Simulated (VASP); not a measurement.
# Ga3BAs4 (R-3m) in VASP: single point with PBE

Aim: the single point of Ga3BAs4 with PBE.

Program: VASP 6.6.1. These are calculated values, not measurements. Logs are shortened: lines on timing, memory, paths and dates and some standing lists are left out, and cuts for length are marked.

## (1) The cell of the first run

The structure is trigonal, space group R-3m (No. 166). Conventional cell: a = 7.254 Å, b = 7.254 Å, c = 9.344 Å, α = 90.00°, β = 90.00°, γ = 120.00°. Within 3.4 Å of Ga (site symmetry 2/m) lie 6 As at 2.61 Å. Within 3.4 Å of B (site symmetry -3m) lie 6 As at 2.61 Å. Within 3.4 Å of As (site symmetry 2/m) lie 4 Ga at 2.61 Å and 2 B at 2.61 Å. Within 3.4 Å of As (site symmetry -3m) lie 6 Ga at 2.61 Å.

The cell was generated, and may not be a known phase.

## (2) Single point, PBE

Input file INCAR:

```
  PREC = Accurate
  ENCUT = 500
  EDIFF = 1E-6
  ISMEAR = 0
  SIGMA = 0.2
  LREAL = False
  LASPH = True
  NELM = 120
  ALGO = Normal
  ISIF = 2
  LWAVE = False
  LCHARG = False
  GGA = PE
  NBANDS = 41
  GGA_COMPAT = False
```

Input file KPOINTS:

```
regular mesh
0
Gamma
  3 3 3
```

Input file POSCAR:

```
Ga3BAs4
1.0
    3.6269168210      2.0940014038      3.1148208685
   -3.6269168210      2.0940014038      3.1148208685
    0.0000000000     -4.1880028050      3.1148208703
Ga B As
3 1 4
Direct
    0.0000000000      0.0000000000      0.5000000000
    0.5000000000      0.0000000000      0.0000000000
    0.0000000000      0.5000000000      0.0000000000
    0.5000000000      0.5000000000      0.5000000000
    0.5000000000      0.5000000000      0.0000000000
    0.0000000000      0.5000000000      0.5000000000
    0.5000000000      0.0000000000      0.5000000000
    0.0000000000      0.0000000000      0.0000000000
```

Potentials or basis: VASP PAW PBE potentials, release 64 (Ga_d, B, As).

Command:

```
cat potpaw_PBE.64/Ga_d/POTCAR potpaw_PBE.64/B/POTCAR potpaw_PBE.64/As/POTCAR > POTCAR
mpirun -np 1 vasp_std > vasp.out
```

OUTCAR:

```text
PREC = Accurate
   ENCUT = 500
   EDIFF = 1E-6
   ISMEAR = 0
   LREAL = False
   LASPH = True
   NELM = 120
   ISIF = 2
   GGA = PE

 ion  position               nearest neighbor table
   1  0.000  0.000  0.500-   6 2.61   7 2.61   6 2.61   7 2.61   8 2.61   8 2.61
   2  0.500  0.000  0.000-   5 2.61   8 2.61   5 2.61   8 2.61   7 2.61   7 2.61
   3  0.000  0.500  0.000-   5 2.61   8 2.61   8 2.61   5 2.61   6 2.61   6 2.61
   4  0.500  0.500  0.500-
   5  0.500  0.500  0.000-   2 2.61   3 2.61   2 2.61   3 2.61
   6  0.000  0.500  0.500-   1 2.61   1 2.61   3 2.61   3 2.61
   7  0.500  0.000  0.500-   1 2.61   1 2.61   2 2.61   2 2.61
   8  0.000  0.000  0.000-   2 2.61   3 2.61   3 2.61   2 2.61   1 2.61   1 2.61

  LATTYP: Found a trigonal (rhomboedric) cell.
 ALAT       =     5.2193367920
 COS(alpha) =     0.0342281482

  Lattice vectors:

 A1 = (   3.6269168210,   2.0940014038,   3.1148208685)
 A2 = (  -3.6269168210,   2.0940014038,   3.1148208685)
 A3 = (   0.0000000000,  -4.1880028050,   3.1148208703)

Analysis of symmetry for initial positions (statically):
=====================================================================
 Subroutine PRICEL returns:
 Original cell was already a primitive cell.

 Routine SETGRP: Setting up the symmetry group for a
 trigonal (rhombohedral) supercell.

 Subroutine GETGRP returns: Found 12 space group operations
 (whereof 12 operations were pure point group operations)
 out of a pool of 12 trial point group operations.

The static configuration has the point symmetry D_3d.

Analysis of symmetry for dynamics (positions and initial velocities):
=====================================================================
 Subroutine PRICEL returns:
 Original cell was already a primitive cell.

 Routine SETGRP: Setting up the symmetry group for a
 trigonal (rhombohedral) supercell.

 Subroutine GETGRP returns: Found 12 space group operations
 (whereof 12 operations were pure point group operations)
 out of a pool of 12 trial point group operations.

The dynamic configuration has the point symmetry D_3d.

 Subroutine INISYM returns: Found 12 space group operations
 (whereof 12 operations are pure point group operations),
[... 88 lines left out ...]
   NELM   =    120;   NELMIN=  2; NELMDL= -5     # of ELM steps
   EDIFF  = 0.1E-05   stopping-criterion for ELM
   LREAL  =      F    real-space projection
   EDIFFG = 0.1E-04   stopping-criterion for IOM
   NSW    =      0    number of steps for IOM
   IBRION =     -1    ionic relax: 0-MD 1-quasi-New 2-CG
   NFREE  =      0    steps in history (QN), initial steepest desc. (CG)
   ISIF   =      2    stress and relaxation
   ISYM   =      2    0-nonsym 1-usesym 2-fastsym
   POTIM  = 0.5000    time-step for ionic-motion
   TEBEG  =    0.0;   TEEND  =   0.0 temperature during run
   PSTRESS=    0.0 pullay stress
   NELECT =      62.0000    total number of electrons
   NUPDOWN=      -1.0000    fix difference up-down
   EMIN   =  10.00;   EMAX   =-10.00  energy-range for DOS
   EFERMI =   0.00;   METHOD = LEGACY
   ISMEAR =     0;   SIGMA  =   0.20  broadening in eV -4-tet -1-fermi 0-gaus
   EFERMI_NEDOS =   21; number of points for ismear=-14 and -15
   IALGO  =     38    algorithm
   IMIX   =      4    mixing-type and parameters
     AMIX     =   0.40;   BMIX     =  1.00
     AMIX_MAG =   1.60;   BMIX_MAG =  1.00
  volume/ion in A,a.u.               =      17.74       119.73
  Fermi-wavevector in a.u.,A,eV,Ry     =   1.242145  2.347314 20.992771  1.542925
  Thomas-Fermi vector in A             =   2.376513
   LORBIT       =      0    0 simple, 1 ext, 2 COOP (PROOUT), +10 PAW based schemes
   GGA     = PE    functional components
   LHFCALC =     F    Hartree Fock is set to
   AEXX    =    0.0000 exact exchange contribution
   IVDW    =     0    specifies the selected vdW correction
   LEPSILON=     F    determine dielectric tensor
   LRPA    =     F    only Hartree local field effects (RPA)
 non-spin polarized calculation
 Gauss-broadening in eV      SIGMA  =   0.20
  energy-cutoff  :      500.00
  volume of cell :      141.94
 maximum number of plane-waves:      3617
 NGX is ok and might be reduce to    40

 number of electron      61.9999925 magnetization

 Free energy of the ion-electron system (eV)
  ---------------------------------------------------
  ext. energy  EPLUGINS =         0.00000000
  ---------------------------------------------------
  free energy    TOTEN  =       -31.32684683 eV

  energy without entropy =      -31.22991056  energy(sigma->0) =      -31.27837870

 E-fermi :   5.8148     XC(G=0): -10.7824

 val. band max:        5.8104456871   @ k =  -0.3333   0.3333   0.3333
 cond. band min:       5.8374605710   @ k =   0.3333   0.3333   0.0000
 fundamental gap:      0.0270148838
 Fermi energy:         5.8148250103

 k-point     1 :       0.0000    0.0000    0.0000
  band No.  band energies     occupation
      1      -9.5981      2.00000
      2      -9.5053      2.00000
      3      -9.5053      2.00000
      4      -9.3588      2.00000
      5      -9.3576      2.00000
      6      -9.3576      2.00000
[... 253 lines left out ...]
     40      10.1092      0.00000
     41      10.8343      0.00000

------------------------ aborting loop because EDIFF is reached ----------------------------------------

  FORCE on cell =-STRESS in cart. coord.  units (eV):
  Direction    XX          YY          ZZ          XY          YZ          ZX
  --------------------------------------------------------------------------------------
  -------------------------------------------------------------------------------------
  Total        0.2812069      0.2812069      0.1761923     -0.0000000     -0.0000000      0.0000000
  in kB        3.1742252      3.1742252      1.9888347     -0.0000000     -0.0000000      0.0000000
  external PRESSURE =       2.7790951 kB  Pullay stress =       0.0000000 kB

 VOLUME and BASIS-vectors are now :
 -----------------------------------------------------------------------------
  energy-cutoff  :      500.00
  volume of cell :      141.94
      direct lattice vectors                 reciprocal lattice vectors
     3.626916821  2.094001404  3.114820868     0.137858138  0.079592433  0.107015250
    -3.626916821  2.094001404  3.114820868    -0.137858138  0.079592433  0.107015250
     0.000000000 -4.188002805  3.114820870     0.000000000 -0.159184866  0.107015250

 POSITION                                       TOTAL-FORCE (eV/Angst)
 -----------------------------------------------------------------------------------
      0.00000     -2.09400      1.55741        -0.000000     -0.000000     -0.000000
      1.81346      1.04700      1.55741         0.000000      0.000000      0.000000
     -1.81346      1.04700      1.55741        -0.000000     -0.000000      0.000000
      0.00000      0.00000      4.67223         0.000000      0.000000     -0.000000
      0.00000      2.09400      3.11482         0.000000     -0.000000     -0.000000
     -1.81346     -1.04700      3.11482         0.000000     -0.000000     -0.000000
      1.81346     -1.04700      3.11482         0.000000      0.000000      0.000000
      0.00000      0.00000      0.00000         0.000000     -0.000000     -0.000000
 -----------------------------------------------------------------------------------
    total drift:                               -0.000000      0.000000     -0.000000

  FREE ENERGIE OF THE ION-ELECTRON SYSTEM (eV)
  ---------------------------------------------------
  free  energy   TOTEN  =       -31.3268468343 eV

  energy  without entropy=      -31.2299105559  energy(sigma->0) =      -31.27837870
```

OSZICAR:

```text
N       E                     dE             d eps       ncg     rms          rms(c)
DAV:   1     0.483065717057E+03    0.48307E+03   -0.27068E+04   532   0.204E+03
DAV:   2     0.391315308744E+02   -0.44393E+03   -0.42353E+03   540   0.531E+02
DAV:   3    -0.279080970324E+02   -0.67040E+02   -0.64699E+02   559   0.147E+02
DAV:   4    -0.314536976352E+02   -0.35456E+01   -0.34693E+01   610   0.336E+01
DAV:   5    -0.316052403722E+02   -0.15154E+00   -0.15091E+00   624   0.616E+00    0.473E+00
DAV:   6    -0.313439174583E+02    0.26132E+00   -0.92776E-01   704   0.103E+01    0.269E+00
DAV:   7    -0.313261057868E+02    0.17812E-01   -0.20573E-01   587   0.180E+00    0.152E+00
DAV:   8    -0.313261403013E+02   -0.34514E-04   -0.38717E-02   616   0.903E-01    0.440E-01
DAV:   9    -0.313267203357E+02   -0.58003E-03   -0.55393E-03   592   0.511E-01    0.116E-01
DAV:  10    -0.313268267155E+02   -0.10638E-03   -0.95301E-04   640   0.149E-01    0.491E-02
DAV:  11    -0.313268390780E+02   -0.12362E-04   -0.89984E-05   558   0.618E-02    0.193E-02
DAV:  12    -0.313268469167E+02   -0.78387E-05   -0.21159E-05   632   0.329E-02    0.309E-03
DAV:  13    -0.313268468343E+02    0.82399E-07   -0.15140E-06   424   0.115E-02
   1 F= -.31326847E+02 E0= -.31278379E+02  d E =-.969363E-01
```

Wall time 26 s (1 thread of Intel Xeon 8481C, shared host); peak memory 0.24 GiB.

Results:

| Quantity | Value |
| --- | --- |
| Free energy | -31.3268 eV |
| Pressure | 0.3 GPa |
| Band gap on the k mesh | zero (bands 31 and 32 overlap by 1.11 eV) |

Caveat: the k points lie up to 0.40 Å⁻¹ apart, too coarse for converged energies and pressures of a metal.

The gap in the log of VASP goes by the Fermi energy; the results here count the filled bands.